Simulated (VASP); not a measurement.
# TaN (Fm-3m) in VASP: single point with PBE

Aim: the single point of TaN with PBE.

Everything below comes from runs of VASP 6.6.1. Logs are shortened: lines on timing, memory, paths and dates and some standing lists are left out, and cuts for length are marked.

### Step 1. The cell of the first run

The structure is cubic, space group Fm-3m (No. 225). Conventional cell: a = 4.416 Å, b = 4.416 Å, c = 4.416 Å, α = 90.00°, β = 90.00°, γ = 90.00°. Within 2.9 Å of Ta (site symmetry m-3m) lie 6 N at 2.21 Å. Within 2.9 Å of N (site symmetry m-3m) lie 6 Ta at 2.21 Å.

### Step 2. Single point, PBE

INCAR reads:

```
PREC = Accurate
ENCUT = 600
EDIFF = 1E-6
ISMEAR = 0
SIGMA = 0.1
LREAL = False
LASPH = True
NELM = 120
ALGO = Normal
ISIF = 2
LWAVE = False
LCHARG = True
GGA = PE
LELF = True
LVHAR = True
NBANDS = 15
GGA_COMPAT = False
```

KPOINTS reads:

```
regular mesh
0
Gamma
  16 16 16
```

POSCAR reads:

```
TaN
1.0
    0.0000000000      2.2081601003      2.2081601003
    2.2081601003      0.0000000000      2.2081601003
    2.2081601003      2.2081601003      0.0000000000
Ta N
1 1
Direct
    0.0000000000      0.0000000000      0.0000000000
    0.5000000000      0.5000000000      0.5000000000
```

Potentials or basis: VASP PAW PBE potentials, release 64 (Ta_pv, N).

Started as:

```
> cat potpaw_PBE.64/Ta_pv/POTCAR potpaw_PBE.64/N/POTCAR > POTCAR
> mpirun -np 1 vasp_std > vasp.out
```

OUTCAR:

```text
PREC = Accurate
   ENCUT = 600
   EDIFF = 1E-6
   ISMEAR = 0
   LREAL = False
   LASPH = True
   NELM = 120
   ISIF = 2
   GGA = PE

 ion  position               nearest neighbor table
   1  0.000  0.000  0.000-   2 2.21   2 2.21   2 2.21   2 2.21   2 2.21   2 2.21
   2  0.500  0.500  0.500-   1 2.21   1 2.21   1 2.21   1 2.21   1 2.21   1 2.21

  LATTYP: Found a face centered cubic cell.
 ALAT       =     4.4163202006

  Lattice vectors:

 A1 = (   0.0000000000,   2.2081601003,   2.2081601003)
 A2 = (   2.2081601003,   0.0000000000,   2.2081601003)
 A3 = (   2.2081601003,   2.2081601003,   0.0000000000)

Analysis of symmetry for initial positions (statically):
=====================================================================
 Subroutine PRICEL returns:
 Original cell was already a primitive cell.

 Routine SETGRP: Setting up the symmetry group for a
 face centered cubic supercell.

 Subroutine GETGRP returns: Found 48 space group operations
 (whereof 48 operations were pure point group operations)
 out of a pool of 48 trial point group operations.

The static configuration has the point symmetry O_h .

Analysis of symmetry for dynamics (positions and initial velocities):
=====================================================================
 Subroutine PRICEL returns:
 Original cell was already a primitive cell.

 Routine SETGRP: Setting up the symmetry group for a
 face centered cubic supercell.

 Subroutine GETGRP returns: Found 48 space group operations
 (whereof 48 operations were pure point group operations)
 out of a pool of 48 trial point group operations.

The dynamic configuration has the point symmetry O_h .

 Subroutine INISYM returns: Found 48 space group operations
 (whereof 48 operations are pure point group operations),
 and found     1 'primitive' translations

----------------------------------------------------------------------------------------

                                     Primitive cell

  volume of cell :      21.5338

  direct lattice vectors                    reciprocal lattice vectors
     0.000000000  2.208160100  2.208160100    -0.226432857  0.226432857  0.226432857
     2.208160100  0.000000000  2.208160100     0.226432857 -0.226432857  0.226432857
     2.208160100  2.208160100  0.000000000     0.226432857  0.226432857 -0.226432857

  length of vectors
     3.122809962  3.122809962  3.122809962     0.392193213  0.392193213  0.392193213

  position of ions in fractional coordinates (direct lattice)
     0.000000000  0.000000000  0.000000000
     0.500000000  0.500000000  0.500000000

  ion indices of the primitive-cell ions
[... 88 lines left out ...]
   EMIN   =  10.00;   EMAX   =-10.00  energy-range for DOS
   EFERMI =   0.00;   METHOD = LEGACY
   ISMEAR =     0;   SIGMA  =   0.10  broadening in eV -4-tet -1-fermi 0-gaus
   EFERMI_NEDOS =   21; number of points for ismear=-14 and -15
   IALGO  =     38    algorithm
   IMIX   =      4    mixing-type and parameters
     AMIX     =   0.40;   BMIX     =  1.00
     AMIX_MAG =   1.60;   BMIX_MAG =  1.00
  volume/ion in A,a.u.               =      10.77        72.66
  Fermi-wavevector in a.u.,A,eV,Ry     =   1.482772  2.802032 29.913928  2.198612
  Thomas-Fermi vector in A             =   2.596516
   LORBIT       =      0    0 simple, 1 ext, 2 COOP (PROOUT), +10 PAW based schemes
   GGA     = PE    functional components
   LHFCALC =     F    Hartree Fock is set to
   AEXX    =    0.0000 exact exchange contribution
   IVDW    =     0    specifies the selected vdW correction
   LEPSILON=     F    determine dielectric tensor
   LRPA    =     F    only Hartree local field effects (RPA)
 non-spin polarized calculation
 Gauss-broadening in eV      SIGMA  =   0.10
  energy-cutoff  :      600.00
  volume of cell :       21.53
 maximum number of plane-waves:       736
 NGX is ok and might be reduce to    28

 number of electron      15.9999999 magnetization

 Free energy of the ion-electron system (eV)
  ---------------------------------------------------
  ext. energy  EPLUGINS =         0.00000000
  ---------------------------------------------------
  free energy    TOTEN  =       -21.82856732 eV

  energy without entropy =      -21.82278560  energy(sigma->0) =      -21.82567646

 E-fermi :   9.3961     XC(G=0): -13.3678

 val. band max:        9.3871114687   @ k =  -0.2500   0.3750   0.1250
 cond. band min:       9.4011306169   @ k =  -0.3125   0.3125   0.1250
 fundamental gap:      0.0140191482
 Fermi energy:         9.3960625936

 k-point     1 :       0.0000    0.0000    0.0000
  band No.  band energies     occupation
      1     -26.3974      2.00000
      2     -26.3974      2.00000
      3     -26.3974      2.00000
      4      -9.3567      2.00000
      5       5.6127      2.00000
      6       5.6127      2.00000
      7       5.6127      2.00000
      8       7.3326      2.00000
      9       7.3326      2.00000
     10       7.3326      2.00000
     11       9.4650      0.32978
     12       9.4650      0.32977
     13      10.8143      0.00000
     14      18.8041      0.00000
[... 401 lines left out ...]
      2     -26.4185      2.00000
      3     -26.3996      2.00000
      4      -9.1149      2.00000
      5       4.4153      2.00000
      6       4.7423      2.00000
      7       5.0790      2.00000
      8       7.5045      2.00000
      9       7.7148      2.00000
     10       8.0208      2.00000
     11       9.8652      0.00000
     12      10.7203      0.00000
     13      11.6357      0.00000
     14      19.5541      0.00000
     15      21.7398      0.00000

 [... further k-points ...]

------------------------ aborting loop because EDIFF is reached ----------------------------------------

  FORCE on cell =-STRESS in cart. coord.  units (eV):
  Direction    XX          YY          ZZ          XY          YZ          ZX
  --------------------------------------------------------------------------------------
  -------------------------------------------------------------------------------------
  Total        0.1189831      0.1189831      0.1189831      0.0000000      0.0000000      0.0000000
  in kB        8.8526700      8.8526700      8.8526700      0.0000000      0.0000000      0.0000000
  external PRESSURE =       8.8526700 kB  Pullay stress =       0.0000000 kB

 VOLUME and BASIS-vectors are now :
 -----------------------------------------------------------------------------
  energy-cutoff  :      600.00
  volume of cell :       21.53
      direct lattice vectors                 reciprocal lattice vectors
     0.000000000  2.208160100  2.208160100    -0.226432857  0.226432857  0.226432857
     2.208160100  0.000000000  2.208160100     0.226432857 -0.226432857  0.226432857
     2.208160100  2.208160100  0.000000000     0.226432857  0.226432857 -0.226432857

 POSITION                                       TOTAL-FORCE (eV/Angst)
 -----------------------------------------------------------------------------------
      0.00000      0.00000      0.00000         0.000000      0.000000      0.000000
      2.20816      2.20816      2.20816         0.000000     -0.000000     -0.000000
 -----------------------------------------------------------------------------------
    total drift:                                0.000000      0.000000      0.000000

  FREE ENERGIE OF THE ION-ELECTRON SYSTEM (eV)
  ---------------------------------------------------
  free  energy   TOTEN  =       -21.8285673216 eV

  energy  without entropy=      -21.8227856021  energy(sigma->0) =      -21.82567646
```

Wall time 52 s (1 thread of Intel Xeon 8481C, shared host); peak memory 0.2 GiB.

What came out:

```yaml
Free_energy: -21.8286 eV
Pressure: 0.9 GPa
Band_gap_on_the_k_mesh: zero (bands 8 and 9 overlap by 3.93 eV)
```

Levels at points of the mesh, in eV from the Fermi level:
```csv
k point,band 4,band 5,band 6,band 7,band 8,band 9,band 10,band 11,band 12,band 13
"(0.00, 0.00, 0.00)",-18.75,-3.78,-3.78,-3.78,-2.06,-2.06,-2.06,0.07,0.07,1.42
"(0.50, 0.00, 0.00)",-15.81,-10.26,-7.48,-7.48,1.87,1.87,1.96,3.79,7.41,7.41
"(0.50, 0.50, 0.00)",-17.50,-6.61,-5.37,-4.60,-4.60,2.08,3.48,3.48,4.41,6.68
```

Caveat: spin-orbit coupling is left out, which moves the levels of the heavy elements.
